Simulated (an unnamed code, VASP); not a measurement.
# Two plane-wave programs on As3O

```xyz
8
Lattice="5.2812 0.0000 0.0000 -2.6406 4.5737 0.0000 0.0000 0.0000 5.2320" Properties=species:S:1:pos:R:3 pbc="T T T"
As    1.9688    0.0000    1.3080
As    0.9844    1.7051    3.9240
As   -0.9844    1.7051    1.3080
As    3.3124    0.0000    3.9240
As    1.6562    2.8686    1.3080
As   -1.6562    2.8686    3.9240
O     0.0000    0.0000    0.0000
O     0.0000    0.0000    2.6160
```

Change from the starting cell: species swapped into the Cs3O type (P6_3/mcm, No. 193).

Alike in both runs: functional PBE; k mesh 12 × 12 × 8; occupations gaussian, width 0.1 eV; no spin polarisation.

The unnamed code relaxed the structure, and its values are those at the end. VASP's run is a single point on that final structure, the one shown.

|  | VASP | unnamed code |
| --- | --- | --- |
| version | VASP 6.6.1 | unnamed code |
| potentials or method | VASP PAW PBE potentials, release 64 (As, O) | scalar-relativistic, plane waves, PAW |
| plane-wave cutoff (eV) | 520 | 420 |
| valence electrons in the cell | 42 | 102 |

The unnamed code gave:

- gap on the k mesh at the Fermi level (eV): none
- pressure (GPa): 0.0
- rms of the force components (eV/Å): 0.000

Q: Estimate VASP's values.

A: gap on the k mesh at the Fermi level (eV): none; pressure (GPa): 0.0; rms of the force components (eV/Å): 0.004.

A gap of «none» marks a metal or a gap that the smearing closes. VASP's potentials hold 42 valence electrons a cell and the unnamed code's 102, so a difference there can come from the potentials and not from the codes.

Run times:

|  | unnamed code | VASP |
| --- | --- | --- |
| wall time | 148 s | not given |
| run on | 1 thread | 1 core |
| processor | AMD EPYC 7B13 (Zen 3) | Intel Xeon 8259CL |
| launch command | `dft run input.yaml --threads 1 --pin off --max-ram 2560MiB --backend cpu --events-out ev --progress --plain --runs-dir out` | `mpirun -np 1 vasp_std > vasp.out` |

Each run was timed once on a host shared with other jobs, which can slow it. The unnamed code's time covers its whole relaxation, of 5 steps. The unnamed code was a development build.
